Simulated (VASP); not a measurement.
# ZnCd5O6 in VASP: further runs, part 2 of 2

VASP 6.6.1. Earlier steps stand in the parts before.

## 3. Single point, PBE

The input, INCAR:

```
SYSTEM = ZnCd5O6
PREC = Accurate
ENCUT = 520
EDIFF = 1E-6
ISMEAR = 0
SIGMA = 0.2
LREAL = .False.
LASPH = .True.
NELM = 80
ALGO = Fast
ISIF = 2
LWAVE = .False.
LCHARG = .True.
GGA = PE
LELF = .True.
LVHAR = .True.
NBANDS = 66
```

The input, KPOINTS:

```
regular mesh
0
Gamma
  6 6 2
  0 0 0
```

The input, POSCAR:

```
ZnCd5O6
1.0
    3.3853547894     -0.0003831191      0.0001055719
   -0.0003980163      3.3771766294      0.0014002715
    0.0012829405      0.0091240898     13.8814134730
Zn Cd O
1 5 6
Direct
    0.5754125356      0.4999502767      0.4999823557
    0.0027962441     -0.0000405496      0.0000395089
    0.5038283983      0.5000493280      0.1718470421
    0.0122455176      0.0001294908      0.3405644447
    0.0116816778     -0.0001108438      0.6594472923
    0.5034548735      0.4999500713      0.8281814875
    0.0020727699      0.0000493067      0.1708612092
    0.4919275754      0.5001763418      0.3463734535
   -0.0989590188      0.0000236930      0.4999949793
    0.4914347308      0.4998382389      0.6535672006
    0.0016618837     -0.0000231680      0.8291473959
    0.5024428121      0.5000078143     -0.0000063696
```

Potentials or basis: VASP PAW PBE potentials, release 64 (Zn, Cd, O).

The run is started by

```sh
cat potpaw_PBE.64/Zn/POTCAR potpaw_PBE.64/Cd/POTCAR potpaw_PBE.64/O/POTCAR > POTCAR
mpirun -np 1 vasp_std > vasp.out
```

OUTCAR:

```text
SYSTEM = ZnCd5O6
   PREC = Accurate
   ENCUT = 520
   EDIFF = 1E-6
   ISMEAR = 0
   LREAL = .False.
   LASPH = .True.
   NELM = 80
   ISIF = 2
   GGA = PE

 ion  position               nearest neighbor table
   1  0.575  0.500  0.500-   9 2.02   9 2.02  10 2.15   8 2.15   5 3.15   4 3.15   5 3.15   4 3.15
                             4 3.37   5 3.37   4 3.37   5 3.38
   2  0.003  1.000  0.000-   7 2.37  11 2.37  12 2.39  12 2.39  12 2.39  12 2.39   3 3.37   6 3.38
                             3 3.38   6 3.38   6 3.38   3 3.38   6 3.38   3 3.38
   3  0.504  0.500  0.172-  12 2.39   7 2.39   7 2.39   7 2.39   7 2.40   8 2.42   4 3.33   4 3.33
                             4 3.36   4 3.36   2 3.37   2 3.38   2 3.38   2 3.38
   4  0.012  0.000  0.341-   9 2.24   8 2.34   8 2.34   7 2.36   8 2.44   8 2.44   1 3.15   1 3.15
                             3 3.33   3 3.33   3 3.36   3 3.36   1 3.37   1 3.37
   5  0.012  1.000  0.659-   9 2.24  10 2.34  10 2.34  11 2.36  10 2.44  10 2.44   1 3.15   1 3.15
                             6 3.33   6 3.33   6 3.36   6 3.36   1 3.37   1 3.38
   6  0.503  0.500  0.828-  12 2.38  11 2.39  11 2.39  11 2.39  11 2.40  10 2.42   5 3.33   5 3.33
                             5 3.36   5 3.36   2 3.38   2 3.38   2 3.38   2 3.38
   7  0.002  0.000  0.171-   4 2.36   2 2.37   3 2.39   3 2.39   3 2.39   3 2.40
   8  0.492  0.500  0.346-   1 2.15   4 2.34   4 2.34   3 2.42   4 2.44   4 2.44
   9  0.901  0.000  0.500-   1 2.02   1 2.02   4 2.24   5 2.24
  10  0.491  0.500  0.654-   1 2.15   5 2.34   5 2.34   6 2.42   5 2.44   5 2.44
  11  0.002  1.000  0.829-   5 2.36   2 2.37   6 2.39   6 2.39   6 2.39   6 2.40
  12  0.502  0.500  1.000-   6 2.38   3 2.39   2 2.39   2 2.39   2 2.39   2 2.39

  LATTYP: Found a triclinic cell.
 ALAT       =     4.7812831996
 B/A-ratio  =     0.7080431490
 C/A-ratio  =     3.2300876949
 COS(alpha) =     0.0000100017
 COS(beta)  =     0.3095993153
 COS(gamma) =     0.7078799781

  Lattice vectors:

 A1 = (  -3.3849567731,  -3.3767935103,  -0.0015058434)
 A2 = (  -3.3853547894,   0.0003831191,  -0.0001055719)
 A3 = (  -0.0004869079,  -6.7634773486, -13.8842140160)

Analysis of symmetry for initial positions (statically):
=====================================================================
 Subroutine PRICEL returns:
 Original cell was already a primitive cell.

 Routine SETGRP: Setting up the symmetry group for a
 triclinic supercell.
[... 183 lines left out ...]
  ext. energy  EPLUGINS =         0.00000000
  ---------------------------------------------------
  free energy    TOTEN  =       -47.00357266 eV

  energy without entropy =      -46.99513333  energy(sigma->0) =      -46.99935299

 E-fermi :   1.8791     XC(G=0): -11.4199

 val. band max:        1.7436587845   @ k =  -0.0000   0.5000   0.5000
 cond. band min:       2.1672665380   @ k =  -0.0000  -0.0000   0.5000
 fundamental gap:      0.4236077535
 Fermi energy:         1.8791241803

 k-point     1 :       0.0000    0.0000    0.0000
  band No.  band energies     occupation
      1     -15.6060      2.00000
      2     -15.4014      2.00000
      3     -15.3372      2.00000
      4     -15.0264      2.00000
      5     -15.0022      2.00000
      6     -14.8121      2.00000
[... 1645 lines left out ...]
     65       9.2098      0.00000
     66       9.6720      0.00000

 [... further k-points ...]

------------------------ aborting loop because EDIFF is reached ----------------------------------------

  FORCE on cell =-STRESS in cart. coord.  units (eV):
  Direction    XX          YY          ZZ          XY          YZ          ZX
  --------------------------------------------------------------------------------------
  -------------------------------------------------------------------------------------
  Total        1.1676252      1.2974809      1.1345255      0.0084768     -0.0520628     -0.0061093
  in kB       11.7875214     13.0984533     11.4533709      0.0855763     -0.5255898     -0.0616747
  external PRESSURE =      12.1131152 kB  Pullay stress =       0.0000000 kB

 VOLUME and BASIS-vectors are now :
 -----------------------------------------------------------------------------
  energy-cutoff  :      520.00
  volume of cell :      158.71
      direct lattice vectors                 reciprocal lattice vectors
     3.385354789 -0.000383119  0.000105572     0.295390019  0.000034824 -0.000027323
    -0.000398016  3.377176629  0.001400271     0.000033516  0.296105415 -0.000194630
     0.001282940  0.009124090 13.881413473    -0.000002250 -0.000029870  0.072038793

 POSITION                                       TOTAL-FORCE (eV/Angst)
 -----------------------------------------------------------------------------------
      1.94842      1.69276      6.94122        -0.056798     -0.000325      0.001561
      0.00907      3.37704      0.00195        -0.000128      0.000611     -0.003470
      1.70566      1.69013      2.38623        -0.000682     -0.000018      0.016243
      0.04189      0.00354      4.72752        -0.009097     -0.000465     -0.028222
      0.03999      3.38281      9.15546        -0.007073     -0.000773      0.028181
      1.70524      1.69578     11.49708        -0.000620      0.000072     -0.018240
      0.00724      0.00172      2.37180        -0.000052     -0.000072     -0.009990
      1.66559      1.69216      4.80891         0.020842      0.000359      0.018795
      3.05098      0.00430      6.94073         0.030388      0.000696     -0.001314
      1.66432      1.69382      9.07319         0.021663      0.000480     -0.016372
      0.00629      3.38466     11.51114         0.001135     -0.000134      0.010964
      1.70203      1.69755     13.88208         0.000423     -0.000430      0.001864
 -----------------------------------------------------------------------------------
    total drift:                                0.000735     -0.000046      0.000037

  FREE ENERGIE OF THE ION-ELECTRON SYSTEM (eV)
  ---------------------------------------------------
  free  energy   TOTEN  =       -47.0035726609 eV

  energy  without entropy=      -46.9951333253  energy(sigma->0) =      -46.99935299
```

OSZICAR:

```text
N       E                     dE             d eps       ncg     rms          rms(c)
DAV:   1     0.119243306169E+04    0.11924E+04   -0.55906E+04  5304   0.184E+03
DAV:   2     0.840298473593E+02   -0.11084E+04   -0.10528E+04  5458   0.497E+02
DAV:   3    -0.523509429738E+02   -0.13638E+03   -0.13226E+03  5892   0.169E+02
DAV:   4    -0.578260746413E+02   -0.54751E+01   -0.54311E+01  5938   0.364E+01
DAV:   5    -0.578890962081E+02   -0.63022E-01   -0.62918E-01  5898   0.390E+00    0.244E+01
RMM:   6    -0.474568395763E+02    0.10432E+02   -0.43455E+01  5443   0.204E+01    0.221E+01
RMM:   7    -0.471799375853E+02    0.27690E+00   -0.30965E+00  5943   0.786E+00    0.118E+01
RMM:   8    -0.470239276129E+02    0.15601E+00   -0.86693E-01  5833   0.422E+00    0.497E+00
RMM:   9    -0.470066161491E+02    0.17311E-01   -0.18281E-01  6139   0.247E+00    0.125E+00
RMM:  10    -0.470031004773E+02    0.35157E-02   -0.59352E-02  6309   0.839E-01    0.513E-01
RMM:  11    -0.470032537350E+02   -0.15326E-03   -0.88722E-03  6374   0.302E-01    0.343E-01
RMM:  12    -0.470036345498E+02   -0.38081E-03   -0.24545E-03  5936   0.240E-01    0.926E-02
RMM:  13    -0.470035893784E+02    0.45171E-04   -0.93308E-04  6092   0.100E-01    0.553E-02
RMM:  14    -0.470035712491E+02    0.18129E-04   -0.13209E-04  6044   0.441E-02    0.362E-02
RMM:  15    -0.470035732225E+02   -0.19733E-05   -0.30178E-05  5460   0.200E-02    0.201E-02
RMM:  16    -0.470035726609E+02    0.56160E-06   -0.66694E-06  4588   0.877E-03
   1 F= -.47003573E+02 E0= -.46999353E+02  d E =-.843934E-02
```

It took 12 min on 1 thread of Oxide Virtual Turin-like, shared host; peak memory 0.45 GiB.

Results:

| Item | Value |
| --- | --- |
| Free energy | -47.0036 eV |
| Pressure | 1.2 GPa |
| Largest force | 0.057 eV/Å |
| Band gap on the k mesh | zero (bands 54 and 55 overlap by 0.50 eV) |

Forces on the atoms (eV/Å):
```
Zn  -0.057  0.000  0.002
Cd   0.000  0.001 -0.003
Cd  -0.001  0.000  0.016
Cd  -0.009  0.000 -0.028
Cd  -0.007 -0.001  0.028
Cd  -0.001  0.000 -0.018
O    0.000  0.000 -0.010
O    0.021  0.000  0.019
O    0.030  0.001 -0.001
O    0.022  0.000 -0.016
O    0.001  0.000  0.011
O    0.000  0.000  0.002
```

Stress tensor (GPa, compression positive):
```
 1.18  0.01 -0.01
 0.01  1.31 -0.05
-0.01 -0.05  1.15
```

Levels at points of the mesh, in eV from the Fermi level:
| k point | band 52 | band 53 | band 54 | band 55 | band 56 | band 57 |
| --- | --- | --- | --- | --- | --- | --- |
| (0.00, 0.00, 0.00) | -1.46 | -1.06 | -0.86 | -0.63 | 1.88 | 2.09 |
| (0.50, 0.00, 0.00) | -0.44 | -0.25 | -0.24 | 4.12 | 4.29 | 4.33 |
| (0.00, 0.50, 0.00) | -0.41 | -0.29 | -0.29 | 4.12 | 4.27 | 4.39 |
| (0.50, 0.50, 0.00) | -2.00 | -1.91 | -1.55 | 3.20 | 3.58 | 4.54 |
| (0.00, 0.00, 0.50) | -1.51 | -1.06 | -0.77 | 0.29 | 0.56 | 3.20 |
| (0.50, 0.00, 0.50) | -0.26 | -0.24 | -0.17 | 4.02 | 4.26 | 4.42 |
| (0.00, 0.50, 0.50) | -0.28 | -0.26 | -0.14 | 4.07 | 4.18 | 4.43 |
| (0.50, 0.50, 0.50) | -2.01 | -1.90 | -1.55 | 3.58 | 3.71 | 3.85 |

Caveat: semilocal functionals underestimate gaps, and a narrow one can read as zero.

The gap in the log of VASP goes by the Fermi energy; the results here count the filled bands.